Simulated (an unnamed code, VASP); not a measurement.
## One calculation of GaSe, two programs

```
Ga Se
1.0
     3.75386    0.00000    0.00000
    -1.87693    3.25094    0.00000
     0.00000    0.00000   16.11414
Ga Se
4 4
Direct
  0.33333 0.66667 0.17454
  0.66667 0.33333 0.67454
  0.33333 0.66667 0.32546
  0.66667 0.33333 0.82546
  0.33333 0.66667 0.60268
  0.66667 0.33333 0.10268
  0.33333 0.66667 0.89732
  0.66667 0.33333 0.39732
```

Alike in both runs: task single point; functional r2SCAN; k mesh 12 × 12 × 2; no spin polarisation.

|  | VASP | unnamed code |
| --- | --- | --- |
| version | VASP 6.6.1 | unnamed code |
| potentials or method | VASP PAW PBE potentials, release 64 (Ga_d, Se) | plane waves, PAW |
| plane-wave cutoff (eV) | 550 | 500 |
| occupations | gaussian, width 0.01 eV | fixed |
| valence electrons in the cell | 76 | 116 |

|  | VASP | unnamed code | unnamed code less VASP |
| --- | --- | --- | --- |
| gap on the k mesh at the Fermi level (eV) | 1.47 | 1.50 | +0.029 |
| pressure (GPa) | 0.9 | 0.8 | -0.07 |
| rms of the force components (eV/Å) | 0.006 | 0.013 | +0.0073 |

VASP's potentials were made for PBE, not for r2SCAN. Atom by atom the forces differ by 0.012 eV/Å (rms over components). VASP's potentials hold 76 valence electrons a cell and the unnamed code's 116, so a difference there can come from the potentials and not from the codes.

How long it took:

- unnamed code: 21 s of wall time on 2 threads of an AMD EPYC 7R13 (Zen 3), started by `dft run input.yaml --threads 2 --pin off --max-ram 20275MiB --backend cpu --events-out ev --progress --plain --runs-dir out`.

Each time is that of a single run on a shared host, so it is rough. A run may also have computed things that aren't shown. The unnamed code was a development build. These times show the scale of the cost.
